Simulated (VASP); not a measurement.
Write the native input for VASP 6.6.1 that does the following.

- Task: single point
- Functional: r2SCAN
- Potentials or basis: VASP PAW PBE potentials, release 64 (Zn, O)
- Cutoff: 660 eV
- k mesh: 6 × 6 × 6
- Occupations: fermi-dirac, width 0.02 eV
- Spin: no spin polarisation
- Dipole correction: no
- Further INCAR settings: ALGO = Normal; EDIFF = 1e-06; NBANDS = 16

Crystal: ZnO.

```
CELL_PARAMETERS angstrom
2.64617 0.00000 0.00000
0.00000 2.64617 0.00000
0.00000 0.00000 2.64617
ATOMIC_POSITIONS crystal
Zn 0.00000 0.00000 0.00000
O 0.50000 0.50000 0.50000
```

One way to write it, as run:

POSCAR

```
ZnO
1.0
    2.6461709590      0.0000000000      0.0000000000
    0.0000000000      2.6461709590      0.0000000000
    0.0000000000      0.0000000000      2.6461709590
Zn O
1 1
Direct
    0.0000000000      0.0000000000      0.0000000000
    0.5000000000      0.5000000000      0.5000000000
```

INCAR.step1

```
PREC = Accurate
ENCUT = 660
ISMEAR = -1
SIGMA = 0.02
LREAL = False
LASPH = True
NELM = 120
NBANDS = 16
GGA = PE
ALGO = Normal
EDIFF = 1E-5
LWAVE = True
LCHARG = False
GGA_COMPAT = False
```

INCAR.step2

```
PREC = Accurate
ENCUT = 660
EDIFF = 1E-6
ISMEAR = -1
SIGMA = 0.02
LREAL = False
LASPH = True
NELM = 120
ALGO = Normal
ISIF = 2
LWAVE = False
LCHARG = False
METAGGA = R2SCAN
LMIXTAU = True
NBANDS = 16
ISTART = 1
GGA_COMPAT = False
```

KPOINTS

```
regular mesh
0
Gamma
  6 6 6
```

Potentials or basis: VASP PAW PBE potentials, release 64 (Zn, O).

The run is started by

```console
$ cat potpaw_PBE.64/Zn/POTCAR potpaw_PBE.64/O/POTCAR > POTCAR
$ cp INCAR.step1 INCAR
$ mpirun -np 1 vasp_std > vasp.out
$ cp INCAR.step2 INCAR
$ mpirun -np 1 vasp_std > vasp.out
```

Results of the run:

```json
{
 "Pressure": "1.1 GPa",
 "Band gap on the k mesh": "zero (bands 9 and 10 overlap by 0.05 eV)"
}
```

Caveat: the k points lie up to 0.40 Å⁻¹ apart; the structure was generated, so it needn't be the stable form of ZnO; semilocal functionals underestimate gaps, and a narrow one can read as zero; the PAW data sets were made with another functional, which shifts forces and pressure a little.

It took 25 s on 1 thread of Intel(R) Xeon(R) 6975P-C (Granite Rapids), on a shared host, peak memory 0.14 GiB.
